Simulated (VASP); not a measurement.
# PbS in VASP: a series of runs, part 2 of 2

VASP 6.6.1. Earlier steps stand in the parts before.

### Step 3. Single point, PBE (volume scaled by 0.99)

The input, INCAR:

```
  PREC = Accurate
  ENCUT = 520
  EDIFF = 1E-6
  ISMEAR = -1
  SIGMA = 0.01
  LREAL = False
  LASPH = True
  NELM = 80
  ALGO = Normal
  ISIF = 2
  LWAVE = False
  LCHARG = True
  GGA = PE
  LELF = True
  LVHAR = True
  NBANDS = 28
```

The input, KPOINTS:

```
regular mesh
0
Gamma
  7 7 3
```

The input, POSCAR:

```
PbS
1.0
    2.9306654784     -2.8903009309      0.0000000000
    2.9306654784      2.8903009309      0.0000000000
   -1.0764377657      0.0000000000     11.6701282025
Pb S
2 2
Direct
    0.7756000000      0.7756000000      0.6363800000
    0.2244000000      0.2244000000      0.3636200000
    0.2684000000      0.2684000000      0.5986000000
    0.7316000000      0.7316000000      0.4014000000
```

Potentials or basis: VASP PAW PBE potentials, release 64 (Pb_d, S).

The run is started by

```console
cat potpaw_PBE.64/Pb_d/POTCAR potpaw_PBE.64/S/POTCAR > POTCAR
mpirun -np 1 vasp_std > vasp.out
```

OUTCAR:

```text
PREC = Accurate
   ENCUT = 520
   EDIFF = 1E-6
   ISMEAR = -1
   LREAL = False
   LASPH = True
   NELM = 80
   ISIF = 2
   GGA = PE

 ion  position               nearest neighbor table
   1  0.776  0.776  0.636-   4 2.74   3 2.92   3 2.92   3 2.96   3 2.97
   2  0.224  0.224  0.364-   3 2.74   4 2.92   4 2.92   4 2.96   4 2.97
   3  0.268  0.268  0.599-   2 2.74   1 2.92   1 2.92   1 2.96   1 2.97
   4  0.732  0.732  0.401-   1 2.74   2 2.92   2 2.92   2 2.96   2 2.97

  LATTYP: Found a base centered monoclinic cell.
 ALAT       =     5.8613309568
 B/A-ratio  =     0.9862268322
 C/A-ratio  =     1.9994891546
 COS(beta)  =    -0.0918488301

  Lattice vectors:

 A1 = (   2.9306654784,  -2.8903009309,   0.0000000000)
 A2 = (   2.9306654784,   2.8903009309,   0.0000000000)
 A3 = (  -1.0764377657,   0.0000000000,  11.6701282025)

Analysis of symmetry for initial positions (statically):
=====================================================================
 Subroutine PRICEL returns:
 Original cell was already a primitive cell.

 Routine SETGRP: Setting up the symmetry group for a
 base centered monoclinic supercell.

 Subroutine GETGRP returns: Found  4 space group operations
 (whereof  4 operations were pure point group operations)
 out of a pool of  4 trial point group operations.

The static configuration has the point symmetry C_2h.

Analysis of symmetry for dynamics (positions and initial velocities):
=====================================================================
 Subroutine PRICEL returns:
 Original cell was already a primitive cell.

 Routine SETGRP: Setting up the symmetry group for a
 base centered monoclinic supercell.

 Subroutine GETGRP returns: Found  4 space group operations
 (whereof  4 operations were pure point group operations)
 out of a pool of  4 trial point group operations.

The dynamic configuration has the point symmetry C_2h.

 Subroutine INISYM returns: Found  4 space group operations
[... 113 lines left out ...]
   NUPDOWN=      -1.0000    fix difference up-down
   EMIN   =  10.00;   EMAX   =-10.00  energy-range for DOS
   EFERMI =   0.00;   METHOD = LEGACY
   ISMEAR =    -1;   SIGMA  =   0.01  broadening in eV -4-tet -1-fermi 0-gaus
   EFERMI_NEDOS =   21; number of points for ismear=-14 and -15
   IALGO  =     38    algorithm
   IMIX   =      4    mixing-type and parameters
     AMIX     =   0.40;   BMIX     =  1.00
     AMIX_MAG =   1.60;   BMIX_MAG =  1.00
  volume/ion in A,a.u.               =      49.43       333.54
  Fermi-wavevector in a.u.,A,eV,Ry     =   0.961073  1.816165 12.567183  0.923662
  Thomas-Fermi vector in A             =   2.090413
   LORBIT       =      0    0 simple, 1 ext, 2 COOP (PROOUT), +10 PAW based schemes
   GGA     = PE    functional components
   LHFCALC =     F    Hartree Fock is set to
   AEXX    =    0.0000 exact exchange contribution
   IVDW    =     0    specifies the selected vdW correction
   LEPSILON=     F    determine dielectric tensor
   LRPA    =     F    only Hartree local field effects (RPA)
 non-spin polarized calculation
  energy-cutoff  :      520.00
  volume of cell :      197.70
 maximum number of plane-waves:      5341
   NGX = 15   NGY = 15   NGZ = 43

 number of electron      40.0000004 magnetization

 Free energy of the ion-electron system (eV)
  ---------------------------------------------------
  ext. energy  EPLUGINS =         0.00000000
  ---------------------------------------------------
  free energy    TOTEN  =       -17.17825113 eV

  energy without entropy =      -17.17825113  energy(sigma->0) =      -17.17825113

 E-fermi :   1.0072     XC(G=0):  -5.9474

 val. band max:        0.7722350284   @ k =   0.0000   0.0000   0.0000
 cond. band min:       2.0248186372   @ k =   0.0000   0.0000   0.3333
 fundamental gap:      1.2525836088
 Fermi energy:         1.0071646342

 k-point     1 :       0.0000    0.0000    0.0000
  band No.  band energies     occupation
      1     -15.5667      2.00000
      2     -15.4823      2.00000
      3     -15.4759      2.00000
      4     -15.4732      2.00000
      5     -15.4396      2.00000
      6     -15.4348      2.00000
[... 733 lines left out ...]
     27       6.0331      0.00000
     28       7.3350      0.00000

 [... further k-points ...]
[... 5 lines left out ...]
  --------------------------------------------------------------------------------------
  -------------------------------------------------------------------------------------
  Total        1.0032589      2.1573739     -1.2352554      0.0000000      0.0000000     -0.0125307
  in kB        8.1303396     17.4832057    -10.0104225      0.0000000      0.0000000     -0.1015479
  external PRESSURE =       5.2010409 kB  Pullay stress =       0.0000000 kB

 VOLUME and BASIS-vectors are now :
 -----------------------------------------------------------------------------
  energy-cutoff  :      520.00
  volume of cell :      197.70
      direct lattice vectors                 reciprocal lattice vectors
     2.930665478 -2.890300931  0.000000000     0.170609714 -0.172992367  0.015736823
     2.930665478  2.890300931  0.000000000     0.170609714  0.172992367  0.015736823
    -1.076437766  0.000000000 11.670128203     0.000000000  0.000000000  0.085688862

 POSITION                                       TOTAL-FORCE (eV/Angst)
 -----------------------------------------------------------------------------------
      3.86102      0.00000      7.42664        -0.001591      0.000000     -0.340073
      0.92387      0.00000      4.24349         0.001591      0.000000      0.340073
      0.92883      0.00000      6.98574        -0.003421      0.000000     -0.045066
      3.85607      0.00000      4.68439         0.003421      0.000000      0.045066
 -----------------------------------------------------------------------------------
    total drift:                                0.000000      0.000000      0.000000

  FREE ENERGIE OF THE ION-ELECTRON SYSTEM (eV)
  ---------------------------------------------------
  free  energy   TOTEN  =       -17.1782511327 eV

  energy  without entropy=      -17.1782511327  energy(sigma->0) =      -17.17825113
```

OSZICAR:

```text
N       E                     dE             d eps       ncg     rms          rms(c)
DAV:   1     0.410138815975E+03    0.41014E+03   -0.17817E+04  2488   0.130E+03
DAV:   2     0.337748665225E+02   -0.37636E+03   -0.36547E+03  2608   0.352E+02
DAV:   3    -0.160504182909E+02   -0.49825E+02   -0.48828E+02  3252   0.151E+02
DAV:   4    -0.184621632159E+02   -0.24117E+01   -0.24001E+01  2872   0.397E+01
DAV:   5    -0.185680421120E+02   -0.10588E+00   -0.10584E+00  3324   0.832E+00    0.679E+00
DAV:   6    -0.172575744209E+02    0.13105E+01   -0.31433E+00  3472   0.108E+01    0.422E+00
DAV:   7    -0.172214788626E+02    0.36096E-01   -0.68454E-01  2828   0.330E+00    0.275E+00
DAV:   8    -0.171900610439E+02    0.31418E-01   -0.19560E-01  3376   0.328E+00    0.170E+00
DAV:   9    -0.171805458580E+02    0.95152E-02   -0.50215E-02  3224   0.173E+00    0.399E-01
DAV:  10    -0.171749361513E+02    0.56097E-02   -0.11124E-02  3152   0.453E-01    0.212E-01
DAV:  11    -0.171742656742E+02    0.67048E-03   -0.31520E-03  2884   0.199E-01    0.150E-01
DAV:  12    -0.171763685266E+02   -0.21029E-02   -0.54737E-04  2688   0.128E-01    0.127E-01
DAV:  13    -0.171778686626E+02   -0.15001E-02   -0.64403E-04  2936   0.146E-01    0.261E-02
DAV:  14    -0.171781466459E+02   -0.27798E-03   -0.67702E-05  2636   0.550E-02    0.237E-02
DAV:  15    -0.171782487808E+02   -0.10213E-03   -0.43304E-05  2544   0.356E-02    0.851E-03
DAV:  16    -0.171782509780E+02   -0.21972E-05   -0.54828E-06  2652   0.144E-02    0.637E-03
DAV:  17    -0.171782511327E+02   -0.15469E-06   -0.31474E-07  2248   0.444E-03
   1 F= -.17178251E+02 E0= -.17178251E+02  d E =-.723301E-12
```

stdout:

```text
POSCAR found type information on POSCAR PbS
 POSCAR found :  2 types and       4 ions
 scaLAPACK will be used
 LDA part: xc-table for (Slater+PW92), standard interpolation
 POSCAR, INCAR and KPOINTS ok, starting setup
 FFT: planning ... GRIDC
 FFT: planning ... GRID_SOFT
 FFT: planning ... GRID
 WAVECAR not read
 entering main loop
```

Wall time 2.2 min (1 thread of Intel Xeon 6975P-C (Granite Rapids), shared host); peak memory 0.4 GiB.

What came out:

```
Free energy            : -17.1783 eV
Largest force          : 0.340 eV/Å
Band gap on the k mesh : 1.25 eV, direct
```

Forces in eV/Å, atoms in the order of the input:
```
Pb  -0.002  0.000 -0.340
Pb   0.002  0.000  0.340
S   -0.003  0.000 -0.045
S    0.003  0.000  0.045
```

Levels at points of the mesh, in eV from the valence-band top:
| k point | band 16 | band 17 | band 18 | band 19 | band 20 | band 21 | band 22 | band 23 | band 24 | band 25 |
| --- | --- | --- | --- | --- | --- | --- | --- | --- | --- | --- |
| (0.00, 0.00, 0.00) | -2.60 | -2.45 | -1.47 | -1.35 | 0.00 | 1.36 | 2.99 | 4.97 | 5.24 | 5.46 |

Caveat: spin-orbit coupling is left out, which moves the levels of the heavy elements.
